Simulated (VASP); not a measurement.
Wanted: the native input for a VASP 6.6.1 run.

```
Task                   : single point
Functional             : PBE
Potentials or basis    : VASP PAW PBE potentials, release 64 (Ga_d, P)
Cutoff                 : 520 eV
k mesh                 : 9 × 9 × 9
Occupations            : gaussian, width 0.05 eV
Spin                   : no spin polarisation
Dipole correction      : no
Further INCAR settings : ALGO = Normal; EDIFF = 1e-06; NBANDS = 26
```

The structure of GaP lies in POSCAR:

```
GaP
1.0
    1.9424061020      1.1214486859      6.4353246215
   -1.9424061020      1.1214486859      6.4353246215
    0.0000000000     -2.2428973717      6.4353246215
Ga P
2 2
Direct
    0.4355841033      0.4355841033      0.4355841033
    0.5644158967      0.5644158967      0.5644158967
    0.0575077006      0.0575077006      0.0575077006
    0.9424922994      0.9424922994      0.9424922994
```

These files were run (other wordings do the same):

INCAR

```
PREC = Accurate
ENCUT = 520
EDIFF = 1E-6
ISMEAR = 0
SIGMA = 0.05
LREAL = False
LASPH = True
NELM = 80
ALGO = Normal
ISIF = 2
LWAVE = False
LCHARG = False
GGA = PE
NBANDS = 26
```

KPOINTS

```
regular mesh
0
Gamma
  9 9 9
```

Potentials or basis: VASP PAW PBE potentials, release 64 (Ga_d, P).

Command:

```sh
$ cat potpaw_PBE.64/Ga_d/POTCAR potpaw_PBE.64/P/POTCAR > POTCAR
$ mpirun -np 1 vasp_std > vasp.out
```

Results of the run:

| Item | Value |
| --- | --- |
| Pressure | 0.0 GPa |
| Largest force | 0.038 eV/Å |
| Band gap on the k mesh | 0.93 eV (least direct gap 1.14 eV) |

It took 5.6 min on 1 thread of AMD EPYC 9R45 96-Core Processor (Zen 5), on a shared host, peak memory 0.45 GiB.
